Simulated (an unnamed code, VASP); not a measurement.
## NiMoIrPdW: VASP beside the unnamed code

```
Ni Mo Pd Ir W
1.0
     4.14670    0.00000    0.00000
    -2.07335    3.59115    0.00000
     0.00000    0.00000    5.41629
Ni Mo Pd Ir W
1 1 1 1 1
Direct
  0.00000 0.00000 0.02221
  0.66667 0.33333 0.45996
  0.33333 0.66667 0.74601
  0.33333 0.66667 0.25641
  0.66667 0.33333 0.99985
```

Alike in both runs: functional r2SCAN; k mesh 7 × 7 × 5; occupations fermi-dirac, width 0.05 eV; collinear spin.

```csv
,VASP,unnamed code
version,VASP 6.6.1,unnamed code
potentials or method,"VASP PAW PBE potentials, release 64 (Ni, Mo_sv, Pd, Ir, W_sv)",unnamed-code PAW
plane-wave cutoff (eV),520,500
valence electrons in the cell,57,81
task,single point,band structure
```

```csv
,VASP,unnamed code,unnamed code less VASP
gap on the k mesh at the Fermi level (eV),none,none,-
pressure (GPa),-4.1,-5.0,-0.97
"traceless stress, the component that is largest in VASP (GPa)",0.21,0.23,+0.023
rms of the force components (eV/Å),0.040,0.058,+0.0175
net moment per atom (μB),0.00,0.00,0.000
```

VASP's potentials were made for PBE, not for r2SCAN. Atom by atom the forces differ by 0.028 eV/Å (rms over components). A gap of «none» marks a metal or a gap that the smearing closes. The functional is the same, so the differences come from potentials, cutoffs and numerics. VASP's potentials hold 57 valence electrons a cell and the unnamed code's 81, so a difference there can come from the potentials and not from the codes.

Neither program's run includes spin-orbit coupling. Noted on the unnamed code's run: the magnetic or orbital state may not be the lowest.

Time and hardware:

- unnamed code: 30 s of wall time on 8 threads of an Intel Xeon Platinum 8175M (Skylake/Cascade Lake), started by `dft run input.yaml --threads 8 --pin off --max-ram 20480MiB --backend cpu --events-out ev --progress --plain --runs-dir out`.

Each time is that of a single run on a shared host, so it is rough. A run may also have computed things that aren't shown. The unnamed code was a development build.
